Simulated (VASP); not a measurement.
# CaCu3C2 (P4/mmm) in VASP: a series of runs, part 2 of 2

VASP 6.6.1. The steps go on from the part before.

**3. Relaxation of cell and atoms, PBE**

This run uses another cell than the first one, of 12.78 Å³/atom.

INCAR

```
SYSTEM = CaCu3C2
ALGO     = Normal         ! electronic algorithm
EDIFF    = 1E-6           ! SCF threshold, eV
EDIFFG   = -0.01          ! ionic threshold
ENCUT    = 600            ! plane-wave cutoff, eV
GGA      = PE             ! functional
IBRION   = 2              ! ionic algorithm
ISIF     = 3              ! what is computed and relaxed
ISMEAR   = 0              ! smearing method
LASPH    = .TRUE.         ! aspherical terms in the spheres
LCHARG   = .FALSE.        ! write CHGCAR
LREAL    = .FALSE.        ! projectors in reciprocal space
LWAVE    = .FALSE.        ! write WAVECAR
NELM     = 80             ! most SCF steps
NSW      = 100            ! ionic steps
PREC     = Accurate       ! precision mode
SIGMA    = 0.1            ! smearing width, eV
```

KPOINTS

```
k-points
0
G
  14 14 4
  0 0 0
```

POSCAR

```
CaCu3C2
1.0
    2.8793588640      0.0000000000      0.0000000000
    0.0000000000      2.8793588640      0.0000000000
    0.0000000000      0.0000000000      9.2505650422
Ca Cu C
1 3 2
Direct
    0.5000000000      0.5000000000      0.5000000000
    0.0000000000      0.0000000000      0.0000000000
    0.0000000000      0.0000000000      0.7446863317
    0.0000000000      0.0000000000      0.2553136683
    0.5000000000      0.5000000000      0.7944125335
    0.5000000000      0.5000000000      0.2055874665
```

Potentials or basis: VASP PAW PBE potentials, release 64 (Ca_sv, Cu, C).

Run with:

```sh
$ cat potpaw_PBE.64/Ca_sv/POTCAR potpaw_PBE.64/Cu/POTCAR potpaw_PBE.64/C/POTCAR > POTCAR
$ mpirun -np 1 vasp_std > vasp.out
```

OUTCAR:

```text
SYSTEM = CaCu3C2
   EDIFF = 1E-6
   EDIFFG = -0.01
   ENCUT = 600
   GGA = PE
   IBRION = 2
   ISIF = 3
   ISMEAR = 0
   LASPH = .TRUE.
   LREAL = .FALSE.
   NELM = 80
   NSW = 100
   PREC = Accurate

 ion  position               nearest neighbor table
   1  0.500  0.500  0.500-
   2  0.000  0.000  0.000-   3 2.36   4 2.36
   3  0.000  0.000  0.745-   5 2.09   5 2.09   5 2.09   5 2.09   2 2.36
   4  0.000  0.000  0.255-   6 2.09   6 2.09   6 2.09   6 2.09   2 2.36
   5  0.500  0.500  0.794-   3 2.09   3 2.09   3 2.09   3 2.09
   6  0.500  0.500  0.206-   4 2.09   4 2.09   4 2.09   4 2.09

  LATTYP: Found a simple tetragonal cell.
 ALAT       =     2.8793588640
 C/A-ratio  =     3.2127169551

  Lattice vectors:

 A1 = (   2.8793588640,   0.0000000000,   0.0000000000)
 A2 = (   0.0000000000,   2.8793588640,   0.0000000000)
 A3 = (   0.0000000000,   0.0000000000,   9.2505650422)

Analysis of symmetry for initial positions (statically):
=====================================================================
 Subroutine PRICEL returns:
 Original cell was already a primitive cell.

 Routine SETGRP: Setting up the symmetry group for a
 simple tetragonal supercell.

[... 290 lines left out ...]
  free  energy   TOTEN  =       -24.0202631248 eV

  energy  without entropy=      -24.0056053949  energy(sigma->0) =      -24.01293426

[... ionic steps 4 to 15 ...]

--------------------------------------- Ionic step       16  -------------------------------------------

 number of electron      50.9999973 magnetization

------------------------ aborting loop because EDIFF is reached ----------------------------------------
[... 75 lines left out ...]
--------------------------------------- Ionic step       18  -------------------------------------------

 number of electron      50.9999973 magnetization

 Free energy of the ion-electron system (eV)
  ---------------------------------------------------
  ext. energy  EPLUGINS =         0.00000000
  ---------------------------------------------------
  free energy    TOTEN  =       -24.02207380 eV

  energy without entropy =      -24.00745841  energy(sigma->0) =      -24.01476611

 E-fermi :   6.2456     XC(G=0): -11.5233

 val. band max:        6.2347397051   @ k =   0.4286   0.0714   0.5000
 cond. band min:       6.2796549782   @ k =   0.1429   0.0000   0.0000
 fundamental gap:      0.0449152731
 Fermi energy:         6.2456050354

 k-point     1 :       0.0000    0.0000    0.0000
  band No.  band energies     occupation
      1     -34.8644      2.00000
      2     -15.8515      2.00000
      3     -15.3720      2.00000
      4     -15.3720      2.00000
      5      -6.6527      2.00000
      6      -6.2625      2.00000
[... 781 lines left out ...]
     29       7.8373      0.00000
     30       9.2088      0.00000

 [... further k-points ...]

------------------------ aborting loop because EDIFF is reached ----------------------------------------

  FORCE on cell =-STRESS in cart. coord.  units (eV):
  Direction    XX          YY          ZZ          XY          YZ          ZX
  --------------------------------------------------------------------------------------
  -------------------------------------------------------------------------------------
  Total        0.0370411      0.0370411      0.0200770      0.0000000      0.0000000     -0.0000000
  in kB        0.7753885      0.7753885      0.4202763      0.0000000      0.0000000     -0.0000000
  external PRESSURE =       0.6570178 kB  Pullay stress =       0.0000000 kB
[... 21 lines left out ...]
  FREE ENERGIE OF THE ION-ELECTRON SYSTEM (eV)
  ---------------------------------------------------
  free  energy   TOTEN  =       -24.0220737998 eV

  energy  without entropy=      -24.0074584108  energy(sigma->0) =      -24.01476611

 reached required accuracy - stopping structural energy minimisation
```

CONTCAR:

```text
CaCu3C2
   1.00000000000000
     2.8732574216669065   -0.0000000000000000   -0.0000000000000000
     0.0000000000000000    2.8732574216669065   -0.0000000000000000
     0.0000000000000000    0.0000000000000000    9.2709978897898040
  Ca              Cu              C
     1     3     2
Direct
     0.5000000000000000    0.5000000000000000    0.5000000000000000
     0.0000000000000000    0.0000000000000000    0.0000000000000000
     0.0000000000000000    0.0000000000000000    0.7443071108370868
     0.0000000000000000    0.0000000000000000    0.2556928891629132
     0.5000000000000000    0.5000000000000000    0.7984442122565278
     0.5000000000000000    0.5000000000000000    0.2015557877434723

  0.00000000E+00  0.00000000E+00  0.00000000E+00
  0.00000000E+00  0.00000000E+00  0.00000000E+00
  0.00000000E+00  0.00000000E+00  0.00000000E+00
  0.00000000E+00  0.00000000E+00  0.00000000E+00
  0.00000000E+00  0.00000000E+00  0.00000000E+00
  0.00000000E+00  0.00000000E+00  0.00000000E+00
```

It took 41 min on 1 thread of Intel Xeon Platinum 8259CL at 2.50GHz (Skylake/Cascade Lake), shared host; peak memory 0.44 GiB.

What came out:

```yaml
Free_energy: -24.0221 eV
Relaxed_volume: 12.76 Å³/atom
Relaxed_cell: a = 2.873 Å, b = 2.873 Å, c = 9.271 Å, α = 90.00°, β = 90.00°, γ = 90.00°
Space_group_after_relaxing_to_0.1_Å: P4/mmm (No. 123)
Energy_gained_by_relaxing: 0.5 meV/atom
Ionic_steps: 18
Pressure_after_relaxing: 0.1 GPa
Largest_force_after_relaxing: 0.008 eV/Å
Band_gap_on_the_k_mesh: zero (an odd number of electrons rules out a gap without spin polarisation)
```

Forces in eV/Å, atoms in the order of the input:
```
Ca   0.000  0.000  0.000
Cu   0.000  0.000  0.000
Cu   0.000  0.000  0.008
Cu   0.000  0.000 -0.008
C    0.000  0.000 -0.005
C    0.000  0.000  0.005
```

The path:
```csv
step,energy change (eV),largest force (eV/Å),pressure (GPa),volume (Å³)
1,0.0000,0.0924,0.66,76.69
2,-0.0013,0.0376,-0.46,77.28
3,-0.0014,0.0495,-0.39,77.11
4,-0.0014,0.0525,-0.05,77.07
5,-0.0014,0.0509,-0.14,77.09
6,-0.0014,0.0496,-0.05,77.10
7,-0.0018,0.0479,0.02,77.02
8,-0.0022,0.0426,-0.01,76.87
9,-0.0025,0.0372,-0.01,76.82
10,-0.0030,0.0195,-0.03,76.66
11,-0.0030,0.0157,0.07,76.59
12,-0.0032,0.0222,0.03,76.63
13,-0.0032,0.0241,-0.11,76.65
14,-0.0032,0.0037,-0.05,76.48
15,-0.0032,0.0044,0.15,76.51
16,-0.0033,0.0131,-0.02,76.58
17,-0.0033,0.0121,-0.08,76.57
18,-0.0032,0.0079,0.07,76.54
```

Final structure:
```yaml
crystal:
  lattice:
    - [2.87326, 0.00000, 0.00000]
    - [0.00000, 2.87326, 0.00000]
    - [0.00000, 0.00000, 9.27100]
  atoms:
    - { symbol: Ca, position: [0.50000, 0.50000, 0.50000] }
    - { symbol: Cu, position: [0.00000, 0.00000, 0.00000] }
    - { symbol: Cu, position: [0.00000, 0.00000, 0.74431] }
    - { symbol: Cu, position: [0.00000, 0.00000, 0.25569] }
    - { symbol: C, position: [0.50000, 0.50000, 0.79844] }
    - { symbol: C, position: [0.50000, 0.50000, 0.20156] }
```

Levels at points of the mesh, in eV from the Fermi level:
```tsv
k point	band 22	band 23	band 24	band 25	band 26	band 27	band 28	band 29
(0.00, 0.00, 0.00)	-2.10	-1.81	-0.64	0.42	0.42	0.56	0.56	0.98
(0.50, 0.00, 0.00)	-2.02	-1.67	-1.64	-0.35	0.09	0.28	1.10	3.04
(0.50, 0.50, 0.00)	-1.96	-1.96	-1.62	-1.56	-1.34	0.44	0.81	2.60
(0.00, 0.00, 0.50)	-2.10	-1.81	-0.43	0.33	0.33	0.65	0.65	0.98
(0.50, 0.00, 0.50)	-2.02	-1.80	-1.59	-0.54	-0.02	0.59	1.16	3.06
(0.50, 0.50, 0.50)	-1.90	-1.90	-1.62	-1.56	-1.40	0.35	0.86	2.31
```

The gap in the log of VASP goes by the Fermi energy; the results here count the filled bands.